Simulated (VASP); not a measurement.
InAs:

```
In As
1.0
     0.06500    3.05850    3.05850
     3.05850    0.06500    3.05850
     3.05850    3.05850    0.06500
In As
1 1
Direct
  0.00177 0.00177 0.00177
  0.24823 0.24823 0.24823
```

This cell differs from its parent crystal: epitaxial 111 strain -2.0%.

Base run:

* Program: VASP 6.6.1
* Functional: r2SCAN
* Potentials or basis: VASP PAW PBE potentials, release 64 (In_d, As)
* Cutoff: 520 eV
* k mesh: 8 × 8 × 8
* Occupations: fermi-dirac, width 0.02 eV
* Spin: no spin polarisation

Its results: band gap on the k mesh 0.14 eV; pressure 1.7 GPa.

Problem. The run is repeated on the same cell with these changes: functional from r2SCAN to PBE. What comes out?

Solution. Band gap on the k mesh zero (filled and empty bands touch); pressure 3.8 GPa.

Caveats: spin-orbit coupling is left out, which moves the levels of the heavy elements; the PAW data sets were made with another functional, which shifts forces and pressure a little (at least some runs); the cell stands under pressure (at least some runs); semilocal functionals underestimate gaps, so a narrow gap can read as zero (at least some runs).

Wall-clock times with 2 atoms in the input: PBE single point, 59 s; r2SCAN single point, 3.9 min. They ran on one MPI rank of Intel Xeon 8259CL. Launch command: `mpirun -np 1 vasp_std > vasp.out`. The times give a sense of scale, and aren't a controlled comparison. The hosts were shared, so the times are rough.
